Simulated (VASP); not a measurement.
A run of VASP 6.6.1 is set up as follows.

File INCAR:

```
PREC = Accurate
ENCUT = 400
EDIFF = 1E-6
ISMEAR = 0
SIGMA = 0.02
LREAL = False
LASPH = True
NELM = 120
ALGO = Normal
ISIF = 2
LWAVE = False
LCHARG = False
LDIPOL = True
IDIPOL = 3
DIPOL = 0.5 0.5 0.500
GGA = PE
IVDW = 12
NBANDS = 18
GGA_COMPAT = False
NELMDL = -8
```

The input KPOINTS:

```
Automatic mesh
0
Gamma
  9 9 1
```

Contents of POSCAR:

```
Te2Pt
1.0
    4.0270000000      0.0000000000      0.0000000000
   -2.0135000000      3.4874843010      0.0000000000
    0.0000000000      0.0000000000     31.4383923286
Te Pt
2 1
Direct
    0.6666666667      0.3333333333      0.4551980908
    0.3333333333      0.6666666667      0.5448019092
    0.0000000000      0.0000000000      0.5000000000
```

Potentials or basis: VASP PAW PBE potentials, release 64 (Te, Pt).

Run with:

```console
$ cat potpaw_PBE.64/Te/POTCAR potpaw_PBE.64/Pt/POTCAR > POTCAR
$ mpirun -np 1 vasp_std > vasp.out
```

Q: Predict the largest force.

A: 0.309 eV/Å.

Q: Predict the band gap on the k mesh.

A: 0.71 eV (least direct gap 1.07 eV).

Q: What does it give for the dispersion energy per atom?

A: -0.336 eV.

Forces on the atoms (eV/Å):
```
Te   0.000  0.000  0.309
Te   0.000  0.000 -0.309
Pt   0.000  0.000  0.000
```

Caveat: spin-orbit coupling is left out, which moves the levels of the heavy elements.

Run time: the PBE+D3(BJ) single point behind this (3 atoms in its input) took 2.4 min of wall time on one MPI rank of Intel Xeon 8481C. The host was shared with other jobs, which can slow a run.
